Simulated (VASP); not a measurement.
# Te (P6_3/mmc) in VASP: a series of runs, part 2 of 2

VASP 6.6.1. Earlier steps stand in the parts before.

## Step 5: Single point, BLYP (36.89 Å³/atom)

This run uses another cell than the first one, of 36.89 Å³/atom.

INCAR reads:

```
SYSTEM = Te
PREC = Accurate ; ENCUT = 500
EDIFF = 1E-6 ; ISMEAR = -1
SIGMA = 0.1 ; LREAL = .FALSE.
LASPH = .TRUE. ; NELM = 120
ALGO = Normal ; ISIF = 2
LWAVE = .FALSE. ; LCHARG = .FALSE.
GGA = B5 ; ALDAX = 1.0
AGGAX = 1.0 ; AGGAC = 1.0
ALDAC = 0.0 ; NBANDS = 13
GGA_COMPAT = .FALSE.
```

KPOINTS reads:

```
regular mesh
0
G
  10 10 8
  0 0 0
```

POSCAR reads:

```
Te
1.0
    4.3624818866      0.0000000000      0.0000000000
   -2.1812409433      3.7780201374      0.0000000000
    0.0000000000      0.0000000000      4.4767322821
Te
2
Direct
    0.3333333333      0.6666666667      0.2500000000
    0.6666666667      0.3333333333      0.7500000000
```

Potentials or basis: VASP PAW PBE potentials, release 64 (Te).

Launch:

```
cat potpaw_PBE.64/Te/POTCAR > POTCAR
mpirun -np 1 vasp_std > vasp.out
```

OUTCAR:

```text
SYSTEM = Te
   PREC = Accurate
   ENCUT = 500
   EDIFF = 1E-6
   ISMEAR = -1
   LREAL = .FALSE.
   LASPH = .TRUE.
   NELM = 120
   ISIF = 2
   GGA = B5

 ion  position               nearest neighbor table
   1  0.333  0.667  0.250-   2 3.37   2 3.37   2 3.37   2 3.37   2 3.37   2 3.37
   2  0.667  0.333  0.750-   1 3.37   1 3.37   1 3.37   1 3.37   1 3.37   1 3.37

  LATTYP: Found a hexagonal cell.
 ALAT       =     4.3624818866
 C/A-ratio  =     1.0261893111

  Lattice vectors:

 A1 = (   4.3624818866,   0.0000000000,   0.0000000000)
 A2 = (  -2.1812409433,   3.7780201374,   0.0000000000)
 A3 = (   0.0000000000,   0.0000000000,   4.4767322821)

Analysis of symmetry for initial positions (statically):
=====================================================================
 Subroutine PRICEL returns:
 Original cell was already a primitive cell.

 Routine SETGRP: Setting up the symmetry group for a
 hexagonal supercell.

 Subroutine GETGRP returns: Found 24 space group operations
 (whereof 12 operations were pure point group operations)
 out of a pool of 24 trial point group operations.

The static configuration has the point symmetry D_3d.
[... 178 lines left out ...]
      7       5.8658      0.00425
      8       7.6897      0.00000
      9       9.1642      0.00000
     10      11.1055      0.00000
     11      13.1561      0.00000
     12      13.1561      0.00000
     13      14.3227      0.00000
[... 354 lines left out ...]
  band No.  band energies     occupation
      1      -6.0901      2.00000
      2      -4.9832      2.00000
      3       1.6598      2.00000
      4       2.3854      2.00000
      5       3.5285      2.00000
      6       4.1438      1.99997
      7       6.0975      0.00042
      8       6.4328      0.00001
      9       9.8303      0.00000
     10      12.2118      0.00000
     11      13.5900      0.00000
     12      13.6672      0.00000
     13      15.0928      0.00000

 [... further k-points ...]

------------------------ aborting loop because EDIFF is reached ----------------------------------------

  FORCE on cell =-STRESS in cart. coord.  units (eV):
  Direction    XX          YY          ZZ          XY          YZ          ZX
  --------------------------------------------------------------------------------------
  -------------------------------------------------------------------------------------
  Total       -0.4467060     -0.4467060     -0.8617006     -0.0000000      0.0000000      0.0000000
  in kB       -9.7000364     -9.7000364    -18.7114718     -0.0000000      0.0000000      0.0000000
  external PRESSURE =     -12.7038482 kB  Pullay stress =       0.0000000 kB

 VOLUME and BASIS-vectors are now :
 -----------------------------------------------------------------------------
  energy-cutoff  :      500.00
  volume of cell :       73.78
      direct lattice vectors                 reciprocal lattice vectors
     4.362481887  0.000000000  0.000000000     0.229227313  0.132344451  0.000000000
    -2.181240943  3.778020137  0.000000000     0.000000000  0.264688901  0.000000000
     0.000000000  0.000000000  4.476732282     0.000000000  0.000000000  0.223377217

 POSITION                                       TOTAL-FORCE (eV/Angst)
 -----------------------------------------------------------------------------------
     -0.00000      2.51868      1.11918         0.000000     -0.000000      0.000000
      2.18124      1.25934      3.35755        -0.000000      0.000000      0.000000
 -----------------------------------------------------------------------------------
    total drift:                                0.000000     -0.000000      0.000000

  FREE ENERGIE OF THE ION-ELECTRON SYSTEM (eV)
  ---------------------------------------------------
  free  energy   TOTEN  =        -4.6415414663 eV

  energy  without entropy=       -4.5927944992  energy(sigma->0) =       -4.61716798
```

OSZICAR:

```text
N       E                     dE             d eps       ncg     rms          rms(c)
DAV:   1     0.461832793119E+02    0.46183E+02   -0.43292E+03  1820   0.710E+02
DAV:   2    -0.184643235075E+01   -0.48030E+02   -0.46134E+02  2534   0.109E+02
DAV:   3    -0.458459435550E+01   -0.27382E+01   -0.27126E+01  2323   0.290E+01
DAV:   4    -0.463084715333E+01   -0.46253E-01   -0.46243E-01  2365   0.449E+00
DAV:   5    -0.463172548565E+01   -0.87833E-03   -0.87832E-03  2348   0.589E-01    0.628E+00
DAV:   6    -0.463677966742E+01   -0.50542E-02   -0.31406E-03  2190   0.360E-01    0.386E+00
DAV:   7    -0.464142402917E+01   -0.46444E-02   -0.65177E-03  2120   0.529E-01    0.129E-01
DAV:   8    -0.464151540564E+01   -0.91376E-04   -0.19513E-04  2321   0.847E-02    0.504E-02
DAV:   9    -0.464154176411E+01   -0.26358E-04   -0.34367E-05  2235   0.382E-02    0.993E-03
DAV:  10    -0.464154146626E+01    0.29785E-06   -0.13462E-06  1655   0.675E-03
   1 F= -.46415415E+01 E0= -.46171680E+01  d E =-.487470E-01
```

stdout:

```text
POSCAR found type information on POSCAR Te
 POSCAR found :  1 types and       2 ions
 scaLAPACK will be used
 -----------------------------------------------------------------------------
|                                                                             |
|                                                                             |
|     You enforced a specific xc type in the INCAR file but a different       |
|     I HOPE YOU KNOW WHAT YOU ARE DOING!                                     |
|                                                                             |
 -----------------------------------------------------------------------------

 LDA part: xc-table for (Slater(with rela. corr.)+VWN5), standard interpolation
 POSCAR, INCAR and KPOINTS ok, starting setup
 FFT: planning ... GRIDC
 FFT: planning ... GRID_SOFT
 FFT: planning ... GRID
 WAVECAR not read
 entering main loop
```

It took 56 s on 1 thread of Intel Xeon 8259CL, shared host; peak memory 0.2 GiB.

What came out:

```yaml
Free_energy: -4.6415 eV
Pressure: -1.3 GPa
Band_gap_on_the_k_mesh: zero (bands 6 and 7 overlap by 1.45 eV)
```

Levels at points of the mesh, in eV from the Fermi level:
| k point | band 3 | band 4 | band 5 | band 6 | band 7 | band 8 | band 9 | band 10 |
| --- | --- | --- | --- | --- | --- | --- | --- | --- |
| (0.00, 0.00, 0.00) | -3.39 | -1.82 | -1.82 | 0.62 | 0.62 | 2.44 | 3.91 | 5.85 |
| (0.50, 0.00, 0.00) | -3.01 | -2.88 | -1.93 | -0.45 | -0.34 | 1.66 | 3.94 | 7.82 |
| (0.00, 0.00, 0.50) | -0.99 | -0.99 | -0.57 | -0.57 | -0.57 | -0.57 | 6.58 | 6.58 |
| (0.50, 0.00, 0.50) | -4.39 | -4.39 | -1.20 | -1.20 | 1.02 | 1.02 | 7.13 | 7.13 |

Caveat: the PAW data sets were made with another functional, which shifts forces and pressure a little; spin-orbit coupling is left out, which moves the levels of the heavy elements.

## Step 6: The runs side by side

| cell | gap on the mesh (eV) | pressure (GPa) |
| --- | --- | --- |
| a = 4.188, b = 4.188, c = 4.297 Å, angles 90.0, 90.0, 120.0°, 2 atoms | none | 3.7 |
| a = 4.248, b = 4.248, c = 4.359 Å, angles 90.0, 90.0, 120.0°, 2 atoms | none | 1.6 |
| a = 4.306, b = 4.306, c = 4.419 Å, angles 90.0, 90.0, 120.0°, 2 atoms | none | 0.0 |
| a = 4.362, b = 4.362, c = 4.477 Å, angles 90.0, 90.0, 120.0°, 2 atoms | none | -1.3 |

Alike in all rows: task single point; level BLYP; potentials or basis VASP PAW PBE potentials, release 64 (Te); no spin polarisation; k mesh 10 × 10 × 8; cutoff (eV) 500; smearing fermi-dirac 0.1 eV.

Caveats: the PAW data sets were made with another functional, which shifts forces and pressure a little; spin-orbit coupling is left out, which moves the levels of the heavy elements; the cell stands under pressure (at least some runs).

Absolute energies hang on the potentials; compare differences alone.
